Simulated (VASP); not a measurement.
Runs of VASP 6.6.1 on LaSc2F. The structure is that of space group P4/mmm (No. 123), or close to it. The cells are those of the table. The cell was generated, and may not be a known phase.

```tsv
task	spin	cell	cutoff (eV)	gap on the mesh (eV)	pressure (GPa)
single point	collinear	a = 4.077, b = 4.077, c = 5.850 Å, 4 atoms	520	none	0.0
single point	off	a = 3.805, b = 3.805, c = 5.213 Å, 4 atoms	520	none	(a)
single point	off	a = 4.077, b = 4.077, c = 5.850 Å, 4 atoms	520	none	0.2
relaxation of cell and atoms	off	relaxed from a = 3.805, b = 3.805, c = 5.213 Å, 4 atoms	600	none	0.0
```

Alike in all rows: level PBE; potentials or basis VASP PAW PBE potentials, release 64 (La, Sc_sv, F); k mesh 4 × 4 × 4; smearing gaussian 0.1 eV.

Estimate the missing entries.

(a) 12.3.

Caveats: all runs use coarse meshes; spin-orbit coupling is left out, which moves the levels of the heavy elements; a moment this small can come from the mesh or the smearing (at least some runs).

A k mesh can miss the band edges, and the runs leave out spin-orbit coupling on La.

A gap of «none» marks levels without a gap at the run's occupations.

Wall time of the runs with 4 atoms in the input: PBE single point (3 runs), 48 s to 3.3 min each; PBE cell relaxation, 4.6 min. They ran on one MPI rank of Intel Xeon Platinum 8259CL (Skylake/Cascade Lake). Launch command: `mpirun -np 1 vasp_std > vasp.out`. This isn't a like-for-like benchmark. The hosts were shared, so the times are rough.
